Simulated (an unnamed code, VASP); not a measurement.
**InSb: VASP beside the unnamed code**

Contents of INCAR:

```
PREC = Accurate
ENCUT = 500
EDIFF = 1E-6
ISMEAR = 0
SIGMA = 0.1
LREAL = False
LASPH = True
NELM = 120
ALGO = Normal
ISIF = 2
LWAVE = False
LCHARG = False
GGA = PS
NBANDS = 26
GGA_COMPAT = False
```

Contents of KPOINTS:

```
regular mesh
0
Gamma
  4 4 4
```

The input POSCAR:

```
InSb
1.0
    4.5812738695      0.0000000000      0.0000000000
    0.0000000000      6.4788996392      0.0000000000
    0.0000000000      0.0000000000      4.6437956174
In Sb
2 2
Direct
    0.0000000000      0.0000000000      0.0000000000
    0.5000000000      0.5000000000      0.5000000000
    0.0000000000      0.2500000000      0.5000000000
    0.5000000000      0.7500000000      0.0000000000
```

Input for the unnamed code:

```yaml
crystal:
  lattice:
    - [4.5812738695, 0.0, 0.0]
    - [0.0, 6.4788996392, 0.0]
    - [0.0, 0.0, 4.6437956174]
  atoms:
    - { symbol: In, position: [0.0, 0.0, 0.0] }
    - { symbol: In, position: [0.5, 0.5, 0.5] }
    - { symbol: Sb, position: [0.0, 0.25, 0.5] }
    - { symbol: Sb, position: [0.5, 0.75, 0.0] }
basis:
  ecutwfc: 420
kpoints:
  mp_grid: { grid: [4, 4, 4] }
hamiltonian:
  xc: pbesol
scf:
  occupations: { method: gaussian, width: 0.1 }
output:
  forces: true
  stress: true
  eigenvalues: true
```

Alike in both runs: task single point; functional PBEsol; k mesh 4 × 4 × 4; occupations gaussian, width 0.1 eV; no spin polarisation.

|  | VASP | unnamed code |
| --- | --- | --- |
| version | VASP 6.6.1 | unnamed code |
| potentials or method | VASP PAW PBE potentials, release 64 (In_d, Sb) | scalar-relativistic, plane waves, PAW |
| plane-wave cutoff (eV) | 500 | 420 |
| valence electrons in the cell | 36 | 56 |

|  | VASP | unnamed code | unnamed code less VASP |
| --- | --- | --- | --- |
| gap on the k mesh at the Fermi level (eV) | none | none | - |
| pressure (GPa) | 0.4 | 0.4 | -0.02 |
| traceless stress, the component that is largest in VASP (GPa) | 0.79 | 0.79 | -0.003 |
| rms of the force components (eV/Å) | 0.061 | 0.060 | -0.0004 |

VASP's potentials were made for PBE, not for PBEsol. Atom by atom the forces differ by 0.000 eV/Å (rms over components). A gap of «none» marks a metal or a gap that the smearing closes. With one functional, cell and mesh, what is left measures potentials, basis and numerics. VASP's potentials hold 36 valence electrons a cell and the unnamed code's 56, so a difference there can come from the potentials and not from the codes.

Spin-orbit coupling is off throughout.

Time and hardware:

- unnamed code: 3.5 s of wall time on 4 threads of an Intel Xeon at 2.7 GHz, started by `dft run input.yaml --threads 4 --pin off --max-ram 8192MiB --backend cpu --events-out ev --progress --plain --runs-dir out`.

Each time is that of a single run on a host shared with other jobs, which can slow it. A time includes anything else that the run computed. The unnamed code was a development build.
